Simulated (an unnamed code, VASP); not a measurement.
**PbSe: VASP beside the unnamed code**

POSCAR

```
PbSe
1.0
    0.0000000000      3.0606500000      3.0606500000
    3.0606500000      0.0000000000      3.0606500000
    3.0606500000      3.0606500000      0.0000000000
Pb Se
1 1
Direct
    0.0000000000      0.0000000000      0.0000000000
    0.5000000000      0.5000000000      0.5000000000
```

INCAR.step1

```
SYSTEM = PbSe
PREC = Accurate
ENCUT = 520
EDIFF = 1E-5
ISMEAR = 0
SIGMA = 0.01
LREAL = .FALSE.
LASPH = .TRUE.
NELM = 60
ALGO = Normal
ISIF = 2
LWAVE = .TRUE.
LCHARG = .FALSE.
NBANDS = 17
GGA = PE
```

INCAR.step2

```
SYSTEM = PbSe
PREC = Accurate
ENCUT = 520
EDIFF = 1E-6
ISMEAR = 0
SIGMA = 0.01
LREAL = .FALSE.
LASPH = .TRUE.
NELM = 60
ALGO = Normal
ISIF = 2
LWAVE = .FALSE.
LCHARG = .FALSE.
GGA = PE
LHFCALC = .TRUE.
AEXX = 0.25
PRECFOCK = Normal
NBANDS = 17
ISTART = 1
```

The input KPOINTS:

```
regular mesh
0
G
  5 5 5
  0 0 0
```

The input input.yaml:

```yaml
crystal:
  lattice:
    - [0.0, 3.06065, 3.06065]
    - [3.06065, 0.0, 3.06065]
    - [3.06065, 3.06065, 0.0]
  atoms:
    - { symbol: Pb, position: [0.0, 0.0, 0.0] }
    - { symbol: Se, position: [0.5, 0.5, 0.5] }
hamiltonian:
  xc: pbe0
  pseudopotentials: { kind: paw, core: large }
kpoints:
  mp_grid: { grid: [5, 5, 5] }
scf:
  occupations: { method: fixed }
  convergence: { dr2_threshold: 1.0e-08 }
  n_extra_bands: 8
output:
  forces: true
  stress: true
  eigenvalues: true
  write_density: true
  write_potential: true
  elf: true
  volumetric_format: npy
```

Alike in both runs: task single point; functional PBE0; k mesh 5 × 5 × 5; no spin polarisation.

```csv
,VASP,unnamed code
version,VASP 6.6.1,unnamed code
potentials or method,"VASP PAW PBE potentials, release 64 (Pb_d, Se)",unnamed-code PAW large core
plane-wave cutoff (eV),520,420
occupations,"gaussian, width 0.01 eV",fixed
valence electrons in the cell,20,20
```

```tsv
	VASP	unnamed code	unnamed code less VASP
pressure (GPa)	1.1	1.3	+0.21
```

Neither program's run includes spin-orbit coupling.

Cost of the runs:

- unnamed code: 31 s of wall time on 1 thread of an Arm Neoverse V1, started by `dft run input.yaml --threads 1 --pin off --max-ram 2560MiB --backend cpu --events-out ev --progress --plain --runs-dir out`.

Each run was timed once on a shared host, so it is rough. A time includes anything else that the run computed. The unnamed code was a development build.
